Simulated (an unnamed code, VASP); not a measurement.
This is a calculation of Cd3Se for VASP 6.6.1.

INCAR

```
ALGO = Normal
EDIFF = 1E-6
ENCUT = 520
GGA = CA
ISIF = 2
ISMEAR = -1
LASPH = True
LCHARG = False
LREAL = False
LWAVE = False
NBANDS = 29
NELM = 60
PREC = Accurate
SIGMA = 0.05
```

The input KPOINTS:

```
k-points
0
Gamma
  9 9 9
```

File POSCAR:

```
Cd3Se
1.0
   -2.0809818488      2.0809818488      6.2064648191
    2.0809818488     -2.0809818488      6.2064648191
    2.0809818488      2.0809818488     -6.2064648191
Cd Se
3 1
Direct
    0.5000000000      0.5000000000      0.0000000000
    0.2500000000      0.7500000000      0.5000000000
    0.7500000000      0.2500000000      0.5000000000
    0.0000000000      0.0000000000      0.0000000000
```

Potentials or basis: VASP PAW LDA potentials, release 64 (Cd, Se).

Launch:

```sh
$ cat potpaw_LDA.64/Cd/POTCAR potpaw_LDA.64/Se/POTCAR > POTCAR
$ mpirun -np 1 vasp_std > vasp.out
```

Q: Set up the same calculation for the unnamed code. Potentials there: all-electron LAPW, scalar-relativistic.

A: As run (the cutoff follows the program's own potentials):

The input input.yaml:

```yaml
crystal:
  lattice:
    - [-2.0809818488, 2.0809818488, 6.2064648191]
    - [2.0809818488, -2.0809818488, 6.2064648191]
    - [2.0809818488, 2.0809818488, -6.2064648191]
  atoms:
    - { symbol: Cd, position: [0.5, 0.5, 0.0] }
    - { symbol: Cd, position: [0.25, 0.75, 0.5] }
    - { symbol: Cd, position: [0.75, 0.25, 0.5] }
    - { symbol: Se, position: [0.0, 0.0, 0.0] }
kpoints:
  mp_grid: { grid: [9, 9, 9] }
scf:
  occupations: { method: fermi_dirac, width: 0.05 }
hamiltonian:
  xc: lda
  pseudopotentials: { kind: all_electron, lapw: { basis_error: 0.002 } }
output:
  forces: true
  stress: true
  eigenvalues: true
```

Potentials or basis: all-electron LAPW, scalar-relativistic.

The run is started by

```console
$ dft run input.yaml --threads 2 --pin off --max-ram 8192MiB --backend cpu --events-out ev --progress --plain --runs-dir out
```

Both were run:

|  | VASP | unnamed code | unnamed code less VASP |
| --- | --- | --- | --- |
| gap on the k mesh at the Fermi level (eV) | none | none | - |
| pressure (GPa) | -6.7 | -6.9 | -0.20 |
| traceless stress, the component that is largest in VASP (GPa) | 3.07 | 3.23 | +0.155 |

LDA's correlation is that of Perdew and Zunger in VASP and of Perdew and Wang (1992) in the unnamed code. A gap of «none» marks a metal or a gap that the smearing closes. The unnamed code ran all-electron here, and VASP with PAW potentials.

Cost of the runs:

- unnamed code: 12 s of wall time on 2 threads of an AMD EPYC 9R45 (Zen 5), started by `dft run input.yaml --threads 2 --pin off --max-ram 8192MiB --backend cpu --events-out ev --progress --plain --runs-dir out`.

Each run was timed once on a shared host, so it is rough. A time includes anything else that the run computed. The unnamed code was a development build. These times show the scale of the cost.
